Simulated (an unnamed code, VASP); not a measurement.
## One calculation of Si, two programs

The input INCAR:

```
SYSTEM = Si
ALGO = Normal ; EDIFF = 1E-6
ENCUT = 520 ; GGA = CA
ISIF = 2 ; ISMEAR = 0
LASPH = .TRUE. ; LCHARG = .TRUE.
LELF = .TRUE. ; LREAL = .FALSE.
LVHAR = .TRUE. ; LWAVE = .FALSE.
NBANDS = 16 ; NELM = 60
PREC = Accurate ; SIGMA = 0.03
```

KPOINTS

```
k-points
0
G
  12 12 12
  0 0 0
```

File POSCAR:

```
Si
1.0
   -3.3710039828      3.3710039828      1.8707740636
    3.3710039828     -3.3710039828      1.8707740636
    3.3710039828      3.3710039828     -1.8707740636
Si
4
Direct
    0.1788010600      0.1788010600      0.3576021200
    0.8211989400      0.8211989400      0.6423978800
    0.1788010600      0.8211989400      0.0000000000
    0.8211989400      0.1788010600      0.0000000000
```

Input for the unnamed code:

```yaml
crystal:
  lattice:
    - [-3.3710039828, 3.3710039828, 1.8707740636]
    - [3.3710039828, -3.3710039828, 1.8707740636]
    - [3.3710039828, 3.3710039828, -1.8707740636]
  atoms:
    - { symbol: Si, position: [0.17880106, 0.17880106, 0.35760212] }
    - { symbol: Si, position: [0.82119894, 0.82119894, 0.64239788] }
    - { symbol: Si, position: [0.17880106, 0.82119894, 0.0] }
    - { symbol: Si, position: [0.82119894, 0.17880106, 0.0] }
basis:
  ecutwfc: 420
kpoints:
  mp_grid: { grid: [12, 12, 12] }
hamiltonian:
  xc: lda
scf:
  occupations: { method: gaussian, width: 0.03 }
output:
  forces: true
  stress: true
  eigenvalues: true
```

Alike in both runs: task single point; functional LDA; k mesh 12 × 12 × 12; occupations gaussian, width 0.03 eV; no spin polarisation.

```csv
,VASP,unnamed code
version,VASP 6.6.1,unnamed code
potentials or method,"VASP PAW LDA potentials, release 64 (Si)","scalar-relativistic, plane waves, PAW"
plane-wave cutoff (eV),520,420
valence electrons in the cell,16,16
```

VASP gave:

* gap on the k mesh at the Fermi level (eV): 0.11
* least direct gap on the mesh (eV): 0.79
* pressure (GPa): -1.5
* traceless stress, the component that is largest in VASP (GPa): 4.62
* rms of the force components (eV/Å): 0.253

Q: What did the unnamed code give for the same quantities?

A: gap on the k mesh at the Fermi level (eV): 0.10; least direct gap on the mesh (eV): 0.79; pressure (GPa): -1.6; traceless stress, the component that is largest in VASP (GPa): 4.61; rms of the force components (eV/Å): 0.253.

LDA's correlation is that of Perdew and Zunger in VASP and of Perdew and Wang (1992) in the unnamed code. Atom by atom the forces differ by 0.001 eV/Å (rms over components).

Cost of the runs:

|  | unnamed code | VASP |
| --- | --- | --- |
| wall time | 21 s | not given |
| run on | 1 thread | 1 core |
| processor | Intel Xeon at 2.5 GHz (Skylake/Cascade Lake) | Intel Xeon 6975P-C (Granite Rapids) |
| launch command | `dft run input.yaml --threads 1 --pin off --max-ram 2560MiB --backend cpu --events-out ev --progress --plain --runs-dir out` | `mpirun -np 1 vasp_std > vasp.out` |

Each run was timed once on a host shared with other jobs, which can slow it. A run may also have computed things that aren't shown. The unnamed code was a development build.
